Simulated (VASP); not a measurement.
Set up this calculation in VASP 6.6.1, as the native input.

```yaml
Task: single point
Functional: PBE
Potentials_or_basis: VASP PAW PBE potentials, release 64 (Tl_d)
Cutoff: 520 eV
k_mesh: 9 × 9 × 9
Occupations: fermi-dirac, width 0.05 eV
Spin: no spin polarisation
Dipole_correction: no
Further_INCAR_settings: ALGO = Fast; EDIFF = 1e-07; NBANDS = 26
```

The structure of Tl lies in POSCAR:

```
Tl
1.0
    1.7690981169      1.0213892741      8.1851103096
   -1.7690981169      1.0213892741      8.1851103096
    0.0000000000     -2.0427785481      8.1851103096
Tl
3
Direct
    0.7790593400      0.7790593400      0.7790593400
    0.2209406600      0.2209406600      0.2209406600
    0.0000000000      0.0000000000      0.0000000000
```

One way to write it, as run:

INCAR

```
SYSTEM = Tl
PREC = Accurate
ENCUT = 520
EDIFF = 1E-7
ISMEAR = -1
SIGMA = 0.05
LREAL = .False.
LASPH = .True.
NELM = 100
ALGO = Fast
ISIF = 2
LWAVE = .False.
LCHARG = .False.
GGA = PE
NBANDS = 26
```

KPOINTS

```
regular mesh
0
Gamma
  9 9 9
  0 0 0
```

Potentials or basis: VASP PAW PBE potentials, release 64 (Tl_d).

The run is started by

```sh
$ cat potpaw_PBE.64/Tl_d/POTCAR > POTCAR
$ mpirun -np 1 vasp_std > vasp.out
```

It gave:

```yaml
Pressure: 1.9 GPa
Largest_force: 0.033 eV/Å
Band_gap_on_the_k_mesh: zero (an odd number of electrons rules out a gap without spin polarisation)
```

Caveat: spin-orbit coupling is left out, which moves the levels of the heavy elements.

Run time: 22 min on 1 thread of Oxide Virtual Turin-like Processor, with other jobs on the host, peak memory 0.6 GiB.
